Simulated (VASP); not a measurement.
Input of a VASP 6.6.1 run:

The input INCAR:

```
ALGO = Normal ; EDIFF = 1E-7
ENCUT = 520 ; GGA = PS
ISIF = 2 ; ISMEAR = 0
LASPH = T ; LCHARG = F
LREAL = F ; LWAVE = F
NBANDS = 46 ; NELM = 60
PREC = Accurate ; SIGMA = 0.15
```

The input KPOINTS:

```
k-points
0
Gamma
  10 10 10
```

Contents of POSCAR:

```
CoSi2
1.0
    5.3125079440      0.0000000000      0.0000000000
    0.0000000000     -5.3125079440      0.0000000000
    0.0000000000      0.0000000000     -5.3125079440
Co Si
4 8
Direct
    0.0000000000      0.0000000000      0.0000000000
    0.5000000000      0.5000000000      0.0000000000
    0.5000000000      0.0000000000      0.5000000000
    0.0000000000      0.5000000000      0.5000000000
    0.2255475546      0.2255475546      0.2255475546
    0.7500000000      0.7500000000      0.2500000000
    0.7500000000      0.2500000000      0.7500000000
    0.2500000000      0.7500000000      0.7500000000
    0.7500000000      0.7500000000      0.7500000000
    0.2500000000      0.2500000000      0.7500000000
    0.2500000000      0.7500000000      0.2500000000
    0.7500000000      0.2500000000      0.2500000000
```

Potentials or basis: VASP PAW PBE potentials, release 64 (Co, Si).

Run with:

```console
$ cat potpaw_PBE.64/Co/POTCAR potpaw_PBE.64/Si/POTCAR > POTCAR
$ mpirun -np 1 vasp_std > vasp.out
```

(1) Estimate the largest force.

(2) What does it give for the band gap on the k mesh?

(3) What does it give for the pressure?

Results:

(1) 3.210 eV/Å.

(2) zero (bands 34 and 35 overlap by 1.43 eV).

(3) 1.1 GPa.

Caveat: the cell differs from its parent crystal (atom 5 (Si) moved +0.225 Å towards its neighbour atom 1 (Co) at 2.300 Å); the PAW data sets were made with another functional, which shifts forces and pressure a little; the run has no spin polarisation.

The PBEsol single point behind this (12 atoms in its input) took 14 min of wall time on one MPI rank of Intel Xeon Platinum 8488C (Sapphire Rapids). The host was shared with other jobs, which can slow a run.
